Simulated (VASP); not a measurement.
# Sn2Sb3Te2 (P4/mmm) in VASP: single point with PBE

Aim: the single point of Sn2Sb3Te2 with PBE.

Program: VASP 6.6.1. These are calculated values, not measurements. Logs are shortened: lines on timing, memory, paths and dates and some standing lists are left out, and cuts for length are marked.

## Step 1: The cell of the first run

The structure is tetragonal, space group P4/mmm (No. 123). The conventional cell has a = 5.935 Å, b = 5.935 Å, c = 8.914 Å, α = 90.00°, β = 90.00°, γ = 90.00°. Sn (site symmetry 4mm) has 1 Sn at 2.95 Å and 4 Te at 3.31 Å within 3.9 Å. Sb (site symmetry 4mm) has 2 Sb at 2.61 to 3.15 Å within 3.4 Å. Sb (site symmetry 4/mmm) has 4 Te at 2.97 Å and 2 Sb at 3.15 Å within 3.9 Å. Within 3.9 Å of Te (site symmetry mmm) lie 2 Sb at 2.97 Å and 4 Sn at 3.31 Å.

The cell was generated, and may not be a known phase.

## Step 2: Single point, PBE

INCAR reads:

```
PREC     = Accurate       # precision mode
ENCUT    = 500            # plane-wave cutoff, eV
EDIFF    = 1E-6           # SCF threshold, eV
ISMEAR   = 0              # smearing method
SIGMA    = 0.2            # smearing width, eV
LREAL    = F              # projectors in reciprocal space
LASPH    = T              # aspherical terms in the spheres
NELM     = 120            # most SCF steps
ALGO     = Normal         # electronic algorithm
ISIF     = 2              # what is computed and relaxed
LWAVE    = F              # write WAVECAR
LCHARG   = T              # write CHGCAR
GGA      = PE             # functional
LELF     = T              # ELF
LVHAR    = T            
NBANDS   = 36             # bands
GGA_COMPAT= F
```

KPOINTS reads:

```
regular mesh
0
Gamma
  3 3 2
```

POSCAR reads:

```
Sn2Sb3Te2
1.0
    5.9347581930      0.0000000000      0.0000000000
    0.0000000000      5.9347581930      0.0000000000
    0.0000000000      0.0000000000      8.9136500612
Sn Sb Te
2 3 2
Direct
    0.5000000000      0.5000000000      0.3344776671
    0.5000000000      0.5000000000      0.6655223329
    0.0000000000      0.0000000000      0.1462416888
    0.0000000000      0.0000000000      0.8537583112
    0.0000000000      0.0000000000      0.5000000000
    0.0000000000      0.5000000000      0.5000000000
    0.5000000000      0.0000000000      0.5000000000
```

Potentials or basis: VASP PAW PBE potentials, release 64 (Sn_d, Sb, Te).

Run with:

```console
cat potpaw_PBE.64/Sn_d/POTCAR potpaw_PBE.64/Sb/POTCAR potpaw_PBE.64/Te/POTCAR > POTCAR
mpirun -np 1 vasp_std > vasp.out
```

OUTCAR:

```text
PREC = Accurate
   ENCUT = 500
   EDIFF = 1E-6
   ISMEAR = 0
   LREAL = F
   LASPH = T
   NELM = 120
   ISIF = 2
   GGA = PE

 ion  position               nearest neighbor table
   1  0.500  0.500  0.334-   2 2.95   6 3.31   7 3.31   7 3.31   6 3.31
   2  0.500  0.500  0.666-   1 2.95   6 3.31   7 3.31   7 3.31   6 3.31
   3  0.000  0.000  0.146-   4 2.61   5 3.15
   4  0.000  0.000  0.854-   3 2.61   5 3.15
   5  0.000  0.000  0.500-   6 2.97   7 2.97   6 2.97   7 2.97   3 3.15   4 3.15
   6  0.000  0.500  0.500-   5 2.97   5 2.97   1 3.31   2 3.31   1 3.31   2 3.31
   7  0.500  0.000  0.500-   5 2.97   5 2.97   1 3.31   1 3.31   2 3.31   2 3.31

  LATTYP: Found a simple tetragonal cell.
 ALAT       =     5.9347581930
 C/A-ratio  =     1.5019398889

  Lattice vectors:

 A1 = (   5.9347581930,   0.0000000000,   0.0000000000)
 A2 = (   0.0000000000,   5.9347581930,   0.0000000000)
 A3 = (   0.0000000000,   0.0000000000,   8.9136500612)

Analysis of symmetry for initial positions (statically):
=====================================================================
 Subroutine PRICEL returns:
 Original cell was already a primitive cell.

 Routine SETGRP: Setting up the symmetry group for a
 simple tetragonal supercell.

 Subroutine GETGRP returns: Found 16 space group operations
 (whereof 16 operations were pure point group operations)
 out of a pool of 16 trial point group operations.

The static configuration has the point symmetry D_4h.

Analysis of symmetry for dynamics (positions and initial velocities):
=====================================================================
 Subroutine PRICEL returns:
 Original cell was already a primitive cell.

 Routine SETGRP: Setting up the symmetry group for a
 simple tetragonal supercell.

 Subroutine GETGRP returns: Found 16 space group operations
 (whereof 16 operations were pure point group operations)
 out of a pool of 16 trial point group operations.

The dynamic configuration has the point symmetry D_4h.

 Subroutine INISYM returns: Found 16 space group operations
 (whereof 16 operations are pure point group operations),
 and found     1 'primitive' translations

----------------------------------------------------------------------------------------

                                     Primitive cell

[... 82 lines left out ...]
   LREAL  =      F    real-space projection
   EDIFFG = 0.1E-04   stopping-criterion for IOM
   NSW    =      0    number of steps for IOM
   IBRION =     -1    ionic relax: 0-MD 1-quasi-New 2-CG
   NFREE  =      0    steps in history (QN), initial steepest desc. (CG)
   ISIF   =      2    stress and relaxation
   ISYM   =      2    0-nonsym 1-usesym 2-fastsym
   POTIM  = 0.5000    time-step for ionic-motion
   TEBEG  =    0.0;   TEEND  =   0.0 temperature during run
   PSTRESS=    0.0 pullay stress
   NELECT =      55.0000    total number of electrons
   NUPDOWN=      -1.0000    fix difference up-down
   EMIN   =  10.00;   EMAX   =-10.00  energy-range for DOS
   EFERMI =   0.00;   METHOD = LEGACY
   ISMEAR =     0;   SIGMA  =   0.20  broadening in eV -4-tet -1-fermi 0-gaus
   EFERMI_NEDOS =   21; number of points for ismear=-14 and -15
   IALGO  =     38    algorithm
   IMIX   =      4    mixing-type and parameters
     AMIX     =   0.40;   BMIX     =  1.00
     AMIX_MAG =   1.60;   BMIX_MAG =  1.00
  volume/ion in A,a.u.               =      44.85       302.66
  Fermi-wavevector in a.u.,A,eV,Ry     =   0.916028  1.731041 11.416736  0.839106
  Thomas-Fermi vector in A             =   2.040836
   LORBIT       =      0    0 simple, 1 ext, 2 COOP (PROOUT), +10 PAW based schemes
   GGA     = PE    functional components
   LHFCALC =     F    Hartree Fock is set to
   AEXX    =    0.0000 exact exchange contribution
   IVDW    =     0    specifies the selected vdW correction
   LEPSILON=     F    determine dielectric tensor
   LRPA    =     F    only Hartree local field effects (RPA)
 non-spin polarized calculation
 Gauss-broadening in eV      SIGMA  =   0.20
  energy-cutoff  :      500.00
  volume of cell :      313.95
 maximum number of plane-waves:      7997
 NGX is ok and might be reduce to    48

 number of electron      54.9999993 magnetization

 Free energy of the ion-electron system (eV)
  ---------------------------------------------------
  ext. energy  EPLUGINS =         0.00000000
  ---------------------------------------------------
  free energy    TOTEN  =       -23.95361048 eV

  energy without entropy =      -23.88687862  energy(sigma->0) =      -23.92024455

 E-fermi :   3.2556     XC(G=0):  -7.6031

 val. band max:        3.2418469024   @ k =   0.3333   0.0000   0.0000
 cond. band min:       3.3596810915   @ k =   0.3333   0.0000   0.0000
 fundamental gap:      0.1178341891
 Fermi energy:         3.2556305863

 k-point     1 :       0.0000    0.0000    0.0000
  band No.  band energies     occupation
      1     -18.3343      2.00000
      2     -18.3310      2.00000
      3     -18.3218      2.00000
      4     -18.3212      2.00000
      5     -18.2894      2.00000
      6     -18.2480      2.00000
[... 223 lines left out ...]
     35       5.6378      0.00000
     36       5.7701      0.00000

------------------------ aborting loop because EDIFF is reached ----------------------------------------

  FORCE on cell =-STRESS in cart. coord.  units (eV):
  Direction    XX          YY          ZZ          XY          YZ          ZX
  --------------------------------------------------------------------------------------
  -------------------------------------------------------------------------------------
  Total        0.6418424      0.6418424      0.1728549      0.0000000      0.0000000      0.0000000
  in kB        3.2754982      3.2754982      0.8821260      0.0000000      0.0000000      0.0000000
  external PRESSURE =       2.4777075 kB  Pullay stress =       0.0000000 kB

 VOLUME and BASIS-vectors are now :
 -----------------------------------------------------------------------------
  energy-cutoff  :      500.00
  volume of cell :      313.95
      direct lattice vectors                 reciprocal lattice vectors
     5.934758193  0.000000000  0.000000000     0.168498862  0.000000000  0.000000000
     0.000000000  5.934758193  0.000000000     0.000000000  0.168498862  0.000000000
     0.000000000  0.000000000  8.913650061     0.000000000  0.000000000  0.112187487

 POSITION                                       TOTAL-FORCE (eV/Angst)
 -----------------------------------------------------------------------------------
      2.96738      2.96738      2.98142         0.000000      0.000000      0.015965
      2.96738      2.96738      5.93223         0.000000      0.000000     -0.015965
      0.00000      0.00000      1.30355        -0.000000     -0.000000     -0.014176
      0.00000      0.00000      7.61010         0.000000      0.000000      0.014176
      0.00000      0.00000      4.45683         0.000000      0.000000      0.000000
      0.00000      2.96738      4.45683         0.000000      0.000000      0.000000
      2.96738      0.00000      4.45683         0.000000      0.000000      0.000000
 -----------------------------------------------------------------------------------
    total drift:                                0.000000      0.000000      0.000000

  FREE ENERGIE OF THE ION-ELECTRON SYSTEM (eV)
  ---------------------------------------------------
  free  energy   TOTEN  =       -23.9536104849 eV

  energy  without entropy=      -23.8868786166  energy(sigma->0) =      -23.92024455
```

OSZICAR:

```text
N       E                     dE             d eps       ncg     rms          rms(c)
DAV:   1     0.411431303585E+03    0.41143E+03   -0.21853E+04   432   0.136E+03
DAV:   2     0.280981614237E+02   -0.38333E+03   -0.37236E+03   464   0.311E+02
DAV:   3    -0.215876623202E+02   -0.49686E+02   -0.48599E+02   532   0.127E+02
DAV:   4    -0.240958423616E+02   -0.25082E+01   -0.24879E+01   484   0.302E+01
DAV:   5    -0.241929323100E+02   -0.97090E-01   -0.96975E-01   636   0.617E+00    0.841E+00
DAV:   6    -0.239942706496E+02    0.19866E+00   -0.26752E-01   480   0.229E+00    0.553E+00
DAV:   7    -0.239588924852E+02    0.35378E-01   -0.36201E-01   528   0.230E+00    0.464E-01
DAV:   8    -0.239529928587E+02    0.58996E-02   -0.65524E-02   464   0.122E+00    0.343E-01
DAV:   9    -0.239534640345E+02   -0.47118E-03   -0.39123E-03   516   0.277E-01    0.178E-01
DAV:  10    -0.239535759771E+02   -0.11194E-03   -0.27199E-04   612   0.854E-02    0.718E-02
DAV:  11    -0.239535995783E+02   -0.23601E-04   -0.97742E-05   524   0.482E-02    0.203E-02
DAV:  12    -0.239536087557E+02   -0.91774E-05   -0.20240E-05   476   0.206E-02    0.124E-02
DAV:  13    -0.239536103375E+02   -0.15818E-05   -0.38134E-06   440   0.778E-03    0.718E-03
DAV:  14    -0.239536104849E+02   -0.14737E-06   -0.52771E-07   260   0.374E-03
   1 F= -.23953610E+02 E0= -.23920245E+02  d E =-.667319E-01
```

stdout:

```text
POSCAR found type information on POSCAR SnSbTe
 POSCAR found :  3 types and       7 ions
 scaLAPACK will be used
 LDA part: xc-table for (Slater+PW92), standard interpolation
 POSCAR, INCAR and KPOINTS ok, starting setup
 FFT: planning ... GRIDC
 FFT: planning ... GRID_SOFT
 FFT: planning ... GRID
 WAVECAR not read
 entering main loop
```

Wall time 88 s (1 thread of Intel Xeon 8481C, shared host); peak memory 0.43 GiB.

What came out:

```
Free energy            : -23.9536 eV
Pressure               : 0.2 GPa
Largest force          : 0.016 eV/Å
Band gap on the k mesh : zero (an odd number of electrons rules out a gap without spin polarisation)
```

Forces on the atoms (eV/Å):
```
Sn   0.000  0.000  0.016
Sn   0.000  0.000 -0.016
Sb   0.000  0.000 -0.014
Sb   0.000  0.000  0.014
Sb   0.000  0.000  0.000
Te   0.000  0.000  0.000
Te   0.000  0.000  0.000
```

Stress tensor (GPa, compression positive):
```
0.33 0.00 0.00
0.00 0.33 0.00
0.00 0.00 0.09
```

Caveat: spin-orbit coupling is left out, which moves the levels of the heavy elements; an odd number of electrons without spin polarisation forces a metal; a magnetic or distorted state may lie lower.

The gap in the log of VASP goes by the Fermi energy; the results here count the filled bands.